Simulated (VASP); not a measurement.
Write the native input for VASP 6.6.1 that does the following.

* Task: single point
* Functional: PBEsol
* Potentials or basis: VASP PAW PBE potentials, release 64 (W_sv, C_h, F_h)
* Cutoff: 1010 eV
* k mesh: 3 × 3 × 1
* Occupations: fermi-dirac, width 0.15 eV
* Spin: no spin polarisation
* Dipole correction: no
* Further INCAR settings: LREAL = Auto; ALGO = Normal; EDIFF = 1e-06; NBANDS = 100; NELMDL = -8

The structure of W8C9F3 lies in POSCAR:

```
W8C9F3
1.0
    5.7763200000      0.0000000000      0.0000000000
   -2.8881600000      5.0024400000      0.0000000000
    0.0000000000      0.0000000000     16.2384600000
W C F
8 9 3
Direct
    0.0000000000      0.0000000000      0.0615821944
   -0.0002871960      0.0002818625      0.2362581181
    0.0000000000      0.5000000000      0.0615821944
   -0.0002805225      0.4994226817      0.2362599040
    0.5000000000      0.0000000000      0.0615821944
    0.5005793816      0.0002886591      0.2362594113
    0.5000000000      0.5000000000      0.0615821944
    0.5000052400      0.4999994003      0.2355090323
    0.3333543518      0.1667142434      0.1421092271
    0.3322358143      0.1644321571      0.3041761965
    0.3333603325      0.6666458768      0.1421095966
    0.3322092279      0.6677645309      0.3041774282
    0.8333339990      0.1666662669      0.1433950017
    0.8333424069      0.1666612693      0.3142750606
    0.8332854745      0.6666370811      0.1421084265
    0.8355708829      0.6677981145      0.3041761349
   -0.1666409148      0.1666582708      0.4072945341
   -0.2934402703     -0.0832335820      0.4385341344
    0.0832598720      0.2897456041      0.4385282841
   -0.2897230277      0.2934681875      0.4385345655
```

The input as run:

INCAR

```
SYSTEM = W8C9F3
PREC = Accurate
ENCUT = 1010
EDIFF = 1E-6
ISMEAR = -1
SIGMA = 0.15
LREAL = Auto
LASPH = .True.
NELM = 120
ALGO = Normal
ISIF = 2
LWAVE = .False.
LCHARG = .False.
GGA = PS
NBANDS = 100
GGA_COMPAT = .False.
NELMDL = -8
```

KPOINTS

```
Automatic mesh
0
Gamma
  3 3 1
  0 0 0
```

Potentials or basis: VASP PAW PBE potentials, release 64 (W_sv, C_h, F_h).

Command:

```console
$ cat potpaw_PBE.64/W_sv/POTCAR potpaw_PBE.64/C_h/POTCAR potpaw_PBE.64/F_h/POTCAR > POTCAR
$ mpirun -np 1 vasp_std > vasp.out
```

Results of the run:

| Item | Value |
| --- | --- |
| Largest force | 0.231 eV/Å |
| Band gap on the k mesh | zero (an odd number of electrons rules out a gap without spin polarisation) |

Caveat: the k points lie up to 0.42 Å⁻¹ apart, too coarse for converged energies and pressures of a metal; there is no dipole correction, which matters where the two faces differ; the PAW data sets were made with another functional, which shifts forces and pressure a little; spin-orbit coupling is left out, which moves the levels of the heavy elements; an odd number of electrons without spin polarisation forces a metal; a magnetic or distorted state may lie lower.

Wall time 40 min on 1 thread of Intel(R) Xeon(R) Platinum 8259CL CPU @ 2.50GHz (Skylake/Cascade Lake) (shared host), peak memory 1.4 GiB.
